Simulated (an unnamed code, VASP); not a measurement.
Two plane-wave programs on Ge

```
Ge
1.0
     0.00000    2.77116    2.77116
     2.77116    0.00000    2.77116
     2.77116    2.77116    0.00000
Ge
2
Direct
  0.75000 0.75000 0.75000
  0.50000 0.50000 0.50000
```

Alike in both runs: task single point; functional PBE0; k mesh 4 × 4 × 4; occupations fermi-dirac, width 0.05 eV; no spin polarisation.

|  | VASP | unnamed code |
| --- | --- | --- |
| version | VASP 6.6.1 | unnamed code |
| potentials or method | VASP PAW PBE potentials, release 64 (Ge_d) | unnamed-code PAW |
| plane-wave cutoff (eV) | 520 | 420 |
| valence electrons in the cell | 28 | 28 |

```csv
,VASP,unnamed code,unnamed code less VASP
gap on the k mesh at the Fermi level (eV),1.83,1.77,-0.068
least direct gap on the mesh (eV),2.34,2.27,-0.079
pressure (GPa),6.5,6.7,+0.17
```

The k mesh is coarse, so the values compare programs but aren't converged.

Cost of the runs:

- unnamed code: 9.7 s of wall time on 2 threads of an Intel Xeon Platinum 8488C (Sapphire Rapids), started by `dft run input.yaml --threads 2 --pin off --max-ram 5632MiB --backend cpu --events-out ev --progress --plain --runs-dir out`.

Each run was timed once on a shared host, so it is rough. A time includes anything else that the run computed. The unnamed code was a development build. These times show the scale of the cost.
